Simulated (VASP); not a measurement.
Write the native input for VASP 6.6.1 that does the following.

| Property | Result |
| --- | --- |
| Task | single point |
| Functional | r2SCAN |
| Potentials or basis | VASP PAW PBE potentials, release 64 (Si, N) |
| Cutoff | 520 eV |
| k mesh | 6 × 6 × 6 |
| Occupations | gaussian, width 0.02 eV |
| Spin | no spin polarisation |
| Dipole correction | no |
| Further INCAR settings | ALGO = Normal; EDIFF = 1e-06; NBANDS = 45 |

The system is Si3N4.

```
Si N
1.0
    -3.25310    3.25310    3.25310
     3.25310   -3.25310    3.25310
     3.25310    3.25310   -3.25310
Si N
6 8
Cartesian
  2.4398 3.2531 -1.6265
  -1.6265 2.4398 3.2531
  0.8133 3.2531 1.6265
  1.6265 0.8133 3.2531
  3.2531 -1.6265 2.4398
  3.2531 1.6265 0.8133
  1.8364 1.8364 1.8364
  0.2098 -0.2098 3.0433
  1.4167 4.6698 -1.4167
  3.0433 0.2098 -0.2098
  -1.4167 1.4167 4.6698
  0.2098 0.2098 0.2098
  4.6698 -1.4167 1.4167
  -0.2098 3.0433 0.2098
```

One way to write it, as run:

POSCAR

```
Si3N4
1.0
   -3.2530992757      3.2530992757      3.2530992757
    3.2530992757     -3.2530992757      3.2530992757
    3.2530992757      3.2530992757     -3.2530992757
Si N
6 8
Direct
    0.2500000000      0.1250000000      0.8750000000
    0.8750000000      0.2500000000      0.1250000000
    0.7500000000      0.3750000000      0.6250000000
    0.6250000000      0.7500000000      0.3750000000
    0.1250000000      0.8750000000      0.2500000000
    0.3750000000      0.6250000000      0.7500000000
    0.5645037043      0.5645037043      0.5645037043
    0.4354962957      0.5000000000      0.0000000000
    0.5000000000      0.0000000000      0.9354962957
    0.0000000000      0.4354962957      0.5000000000
    0.9354962957      0.5000000000      0.0000000000
    0.0645037043      0.0645037043      0.0645037043
    0.0000000000      0.9354962957      0.5000000000
    0.5000000000      0.0000000000      0.4354962957
```

INCAR.step1

```
ALGO = Normal ; EDIFF = 1E-4
ENCUT = 520 ; GGA = PE
ISMEAR = 0 ; LASPH = True
LCHARG = False ; LREAL = False
LWAVE = True ; NBANDS = 45
NELM = 60 ; PREC = Accurate
SIGMA = 0.02
```

INCAR.step2

```
ALGO = Normal ; EDIFF = 1E-6
ENCUT = 520 ; ISIF = 2
ISMEAR = 0 ; ISTART = 1
LASPH = True ; LCHARG = True
LELF = True ; LMIXTAU = True
LREAL = False ; LVHAR = True
LWAVE = False ; METAGGA = R2SCAN
NBANDS = 45 ; NELM = 60
PREC = Accurate ; SIGMA = 0.02
```

KPOINTS

```
k-points
0
Gamma
  6 6 6
```

Potentials or basis: VASP PAW PBE potentials, release 64 (Si, N).

Command:

```bash
$ cat potpaw_PBE.64/Si/POTCAR potpaw_PBE.64/N/POTCAR > POTCAR
$ cp INCAR.step1 INCAR
$ mpirun -np 1 vasp_std > vasp.out
$ cp INCAR.step2 INCAR
$ mpirun -np 1 vasp_std > vasp.out
```

It gave:

```json
{
  "Pressure": "-7.8 GPa",
  "Band gap on the k mesh": "4.62 eV (least direct gap 4.82 eV)"
}
```

Caveat: the cell stands under tension; the PAW data sets were made with another functional, which shifts forces and pressure a little.

Wall time 4.8 min on 1 thread of AMD EPYC 9755 128-Core Processor (shared host), peak memory 0.27 GiB.
